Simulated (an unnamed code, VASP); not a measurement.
# One calculation of Co, two programs

```xyz
2
Lattice="2.7631 0.0000 0.0000 0.0000 2.7631 0.0000 0.0000 0.0000 2.7631" Properties=species:S:1:pos:R:3 pbc="T T T"
Co    0.0000    0.0000    0.0000
Co    1.3816    1.3816    1.3816
```

Alike in both runs: task single point; functional r2SCAN; k mesh 11 × 11 × 11; occupations fermi-dirac, width 0.05 eV; non-collinear spin, spin-orbit coupling.

```csv
,VASP,unnamed code
version,VASP 6.6.1,unnamed code
potentials or method,"VASP PAW PBE potentials, release 64 (Co)","plane waves (500 eV) with PAW, fully relativistic with spin-orbit coupling"
plane-wave cutoff (eV),600,500
valence electrons in the cell,18,34
```

```csv
,VASP,unnamed code,unnamed code less VASP
net moment per atom (μB),1.90,1.92,+0.013
```

VASP's potentials were made for PBE, not for r2SCAN. VASP's potentials hold 18 valence electrons a cell and the unnamed code's 34, so a difference there can come from the potentials and not from the codes.

Run times:

|  | VASP | unnamed code |
| --- | --- | --- |
| wall time | not given | 173 s |
| run on | 8 cores (one MPI rank each) | 1 thread |
| processor | Intel Xeon Platinum 8488C (Sapphire Rapids) | Intel Xeon Platinum 8259CL (Skylake/Cascade Lake) |
| launch command | `mpirun -np 8 vasp_ncl > vasp.out` | `dft run input.yaml --threads 1 --pin off --max-ram 3584MiB --backend cpu --events-out ev --progress --plain --runs-dir out` |

Each time is that of a single run on a shared host, so it is rough. A run may also have computed things that aren't shown. The unnamed code was a development build.
